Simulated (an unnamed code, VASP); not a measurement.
# Two plane-wave programs on AlN

INCAR

```
PREC     = Accurate       # precision mode
ENCUT    = 520            # plane-wave cutoff, eV
EDIFF    = 1E-6           # SCF threshold, eV
ISMEAR   = 0              # smearing method
SIGMA    = 0.05           # smearing width, eV
LREAL    = False          # projectors in reciprocal space
LASPH    = True           # aspherical terms in the spheres
NELM     = 100            # most SCF steps
ALGO     = Normal         # electronic algorithm
ISIF     = 2              # what is computed and relaxed
LWAVE    = False          # write WAVECAR
LCHARG   = False          # write CHGCAR
GGA      = PE             # functional
NBANDS   = 26             # bands
```

The input KPOINTS:

```
Automatic mesh
0
Gamma
  6 6 6
```

The input POSCAR:

```
AlN
1.0
    4.4025164325      0.0000000000      0.0000000000
    0.0000000000     -4.4025164325      0.0000000000
    0.0000000000      0.0000000000     -4.4025164325
Al N
4 4
Direct
   -0.0404747856     -0.1430999769     -0.0404747856
    0.5000000000      0.5000000000      0.0000000000
    0.5000000000      0.0000000000      0.5000000000
    0.0000000000      0.5000000000      0.5000000000
    0.7500000000      0.7500000000      0.7500000000
    0.2500000000      0.2500000000      0.7500000000
    0.2500000000      0.7500000000      0.2500000000
    0.7500000000      0.2500000000      0.2500000000
```

Input for the unnamed code:

```yaml
crystal:
  lattice:
    - [4.4025164325, 0.0, 0.0]
    - [0.0, -4.4025164325, 0.0]
    - [0.0, 0.0, -4.4025164325]
  atoms:
    - { symbol: Al, position: [-0.0404747856, -0.1430999769, -0.0404747856] }
    - { symbol: Al, position: [0.5, 0.5, 0.0] }
    - { symbol: Al, position: [0.5, 0.0, 0.5] }
    - { symbol: Al, position: [0.0, 0.5, 0.5] }
    - { symbol: "N", position: [0.75, 0.75, 0.75] }
    - { symbol: "N", position: [0.25, 0.25, 0.75] }
    - { symbol: "N", position: [0.25, 0.75, 0.25] }
    - { symbol: "N", position: [0.75, 0.25, 0.25] }
basis:
  ecutwfc: 420
kpoints:
  mp_grid: { grid: [6, 6, 6] }
hamiltonian:
  xc: pbe
  pseudopotentials: { kind: paw, paw: { folder: soft_1 } }
scf:
  occupations: { method: gaussian, width: 0.05 }
output:
  forces: true
  stress: true
  eigenvalues: true
  write_density: true
  write_potential: true
  elf: true
  volumetric_format: npy
```

Alike in both runs: task single point; functional PBE; k mesh 6 × 6 × 6; occupations gaussian, width 0.05 eV; no spin polarisation.

```csv
,VASP,unnamed code
version,VASP 6.6.1,unnamed code
potentials or method,"VASP PAW PBE potentials, release 64 (Al, N)","scalar-relativistic, plane waves, PAW"
plane-wave cutoff (eV),520,420
valence electrons in the cell,32,32
```

```csv
,VASP,unnamed code,unnamed code less VASP
gap on the k mesh at the Fermi level (eV),0.96,0.97,+0.009
least direct gap on the mesh (eV),1.10,1.11,+0.011
pressure (GPa),20.1,20.3,+0.12
"traceless stress, the component that is largest in VASP (GPa)",-26.39,-26.33,+0.055
rms of the force components (eV/Å),7.640,7.656,+0.0162
```

Atom by atom the forces differ by 0.026 eV/Å (rms over components).

Cost of the runs:

- unnamed code: 18 s of wall time on 2 threads of an Arm Neoverse N1, started by `dft run input.yaml --threads 2 --pin off --max-ram 4096MiB --backend cpu --events-out ev --progress --plain --runs-dir out`.

Each run was timed once on a host shared with other jobs, which can slow it. A run may also have computed things that aren't shown. The unnamed code was a development build.
